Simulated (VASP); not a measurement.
Crystal: PbO.

```
CELL_PARAMETERS angstrom
3.99000 0.00000 0.00000
0.00000 3.99000 0.00000
0.00000 0.00000 5.01000
ATOMIC_POSITIONS crystal
Pb 0.00000 0.50000 0.24000
Pb 0.50000 0.00000 0.76000
O 0.00000 0.00000 0.00000
O 0.50000 0.50000 0.00000
```

| Quantity | Value |
| --- | --- |
| Program | VASP 6.6.1 |
| Task | relaxation of cell and atoms |
| Functional | LDA |
| Potentials or basis | VASP PAW LDA potentials, release 64 (Pb_d, O) |
| Cutoff | 600 eV |
| k mesh | 8 × 8 × 6 |
| Occupations | gaussian, width 0.02 eV |
| Spin | no spin polarisation |

At the start: pressure -3.5 GPa; volume 19.94 Å³/atom.

Question: Where does the relaxation end?

Answer: Over 10 steps the energy falls by 9.3 meV/atom and the volume is 18.98 Å³/atom (-4.8 %); space group P4/nmm (No. 129, to 0.1 Å) before and after.

The path:
```csv
step,energy change (eV),largest force (eV/Å),pressure (GPa),volume (Å³)
1,0.0000,0.5397,-3.47,79.76
2,0.0036,0.7998,3.82,74.88
3,-0.0345,0.0813,-0.17,77.31
4,-0.0345,0.0958,-0.13,77.27
5,-0.0353,0.0667,-0.08,77.04
6,-0.0359,0.0177,0.01,76.61
7,-0.0359,0.0094,0.01,76.55
8,-0.0364,0.0034,-0.04,76.45
9,-0.0371,0.0411,-0.23,76.17
10,-0.0374,0.0048,0.00,75.93
```

Final structure:
```cif
data_structure
_symmetry_space_group_name_H-M 'P 1'
_symmetry_Int_Tables_number 1
_cell_length_a 3.9438
_cell_length_b 3.9438
_cell_length_c 4.8821
_cell_angle_alpha 90.000
_cell_angle_beta 90.000
_cell_angle_gamma 90.000
_cell_volume 75.93
loop_
_atom_site_label
_atom_site_type_symbol
_atom_site_fract_x
_atom_site_fract_y
_atom_site_fract_z
_atom_site_occupancy
Pb1 Pb 0.00000 0.50000 0.24205 1
Pb2 Pb 0.50000 0.00000 0.75795 1
O1 O 0.00000 0.00000 0.00000 1
O2 O 0.50000 0.50000 0.00000 1
```

Cost: the LDA cell relaxation behind this (4 atoms in its input) took 4 min (wall time) on one MPI rank of Intel Xeon 8481C. Command: `mpirun -np 1 vasp_std > vasp.out`. The host was shared, so the time is rough.
